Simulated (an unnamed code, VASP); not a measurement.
# C: VASP beside the unnamed code

File POSCAR:

```
C
1.0
    0.0000000000      1.7857700261      1.7857700261
    1.7857700261      0.0000000000      1.7857700261
    1.7857700261      1.7857700261      0.0000000000
C
2
Direct
    0.0000000000      0.0000000000      0.0000000000
    0.2500000000      0.2500000000      0.2500000000
```

INCAR.step1

```
PREC = Accurate ; ENCUT = 1060
EDIFF = 1E-5 ; ISMEAR = -1
SIGMA = 0.01 ; LREAL = False
LASPH = True ; NELM = 120
ALGO = Normal ; ISIF = 2
LWAVE = True ; LCHARG = False
NBANDS = 11 ; GGA = PE
GGA_COMPAT = False
```

INCAR.step2

```
PREC = Accurate ; ENCUT = 1060
EDIFF = 1E-6 ; ISMEAR = -1
SIGMA = 0.01 ; LREAL = False
LASPH = True ; NELM = 120
ALGO = Normal ; ISIF = 2
LWAVE = False ; LCHARG = False
METAGGA = R2SCAN ; LHFCALC = True
AEXX = 0.1 ; LMIXTAU = True
PRECFOCK = Normal ; NBANDS = 11
ISTART = 1 ; GGA_COMPAT = False
```

File KPOINTS:

```
Automatic mesh
0
Gamma
  9 9 9
```

Input for the unnamed code:

```yaml
crystal:
  lattice:
    - [0.0, 1.7857700261, 1.7857700261]
    - [1.7857700261, 0.0, 1.7857700261]
    - [1.7857700261, 1.7857700261, 0.0]
  atoms:
    - { symbol: C, position: [0.0, 0.0, 0.0] }
    - { symbol: C, position: [0.25, 0.25, 0.25] }
basis:
  ecutwfc: 500
  xc_grid: 2
hamiltonian:
  xc: r2scanh
  pseudopotentials: { kind: paw, paw: { folder: soft_1 } }
kpoints:
  mp_grid: { grid: [9, 9, 9] }
scf:
  occupations: { method: fermi_dirac, width: 0.01 }
  max_iter: 150
output:
  forces: true
  stress: true
checkpoint:
  write: "../r2scanh.run"
  compress: false
  write_wavefunctions: false
  write_every: 100000
```

Alike in both runs: task single point; functional r2SCANh; k mesh 9 × 9 × 9; occupations fermi-dirac, width 0.01 eV; no spin polarisation.

|  | VASP | unnamed code |
| --- | --- | --- |
| version | VASP 6.6.1 | unnamed code |
| potentials or method | VASP PAW PBE potentials, release 64 (C_h) | plane-wave PAW DFT |
| plane-wave cutoff (eV) | 1060 | 500 |
| valence electrons in the cell | 8 | 8 |

|  | VASP | unnamed code | unnamed code less VASP |
| --- | --- | --- | --- |
| gap on the k mesh at the Fermi level (eV) | 5.08 | 5.07 | -0.006 |

VASP's potentials were made for PBE, not for r2SCANh. The unnamed code's warnings: stress exchange threshold loose, stress scf threshold loose.

Run times:

|  | VASP | unnamed code |
| --- | --- | --- |
| wall time | not given | 7.1 s |
| run on | 1 core | 2 threads |
| processor | Intel Xeon Platinum 8259CL (Skylake/Cascade Lake) | AMD EPYC 7R13 (Zen 3) |
| GPUs | none | 1 NVIDIA H100 GPU |
| launch command | `mpirun -np 1 vasp_std > vasp.out` | not recorded |

Each time is that of a single run on a host shared with other jobs, which can slow it. A time includes anything else that the run computed. The unnamed code was a development build. These times show the scale of the cost.
